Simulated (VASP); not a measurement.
A run of VASP 6.6.1:

File INCAR:

```
PREC = Accurate
ENCUT = 600
EDIFF = 1E-7
ISMEAR = 0
SIGMA = 0.1
LREAL = False
LASPH = True
NELM = 60
ALGO = Normal
ISIF = 3
LWAVE = False
LCHARG = False
GGA = PE
IBRION = 2
NSW = 80
EDIFFG = -0.025
```

Contents of KPOINTS:

```
regular mesh
0
Gamma
  4 4 4
```

File POSCAR:

```
Mg3CdS4
1.0
    5.4104477070     -0.0895830090      0.0251551431
   -0.0895830090      5.2342194651      0.0156789903
   -2.6352296142     -2.5566095743      5.3111832208
Mg Cd S
3 1 4
Direct
    0.9618766739      1.0090324983      1.0053971312
    0.2472139218      0.7100751307      0.4975261075
    0.7756741070      0.2551086205      0.5159344315
    0.5421674934      0.5257416540      0.0284915842
    0.7277947067      0.7337906490      0.4892464345
    0.2461891935      0.2294167899      0.4585342384
   -0.0518923455      0.5268708312     -0.0153993142
    0.5509762490      0.0099638264      0.0202693870
```

Potentials or basis: VASP PAW PBE potentials, release 64 (Mg, Cd, S).

Command:

```sh
$ cat potpaw_PBE.64/Mg/POTCAR potpaw_PBE.64/Cd/POTCAR potpaw_PBE.64/S/POTCAR > POTCAR
$ mpirun -np 1 vasp_std > vasp.out
```

Hardware: 1 thread of Oxide Virtual Turin-like Processor, with other jobs on the host.

Problem. Estimate the wall time of this run.

Solution. It took 59 min on 1 thread of Oxide Virtual Turin-like Processor, on a shared host, peak memory 0.42 GiB. Counts: scf iterations 166, k points 36, ion steps 19.
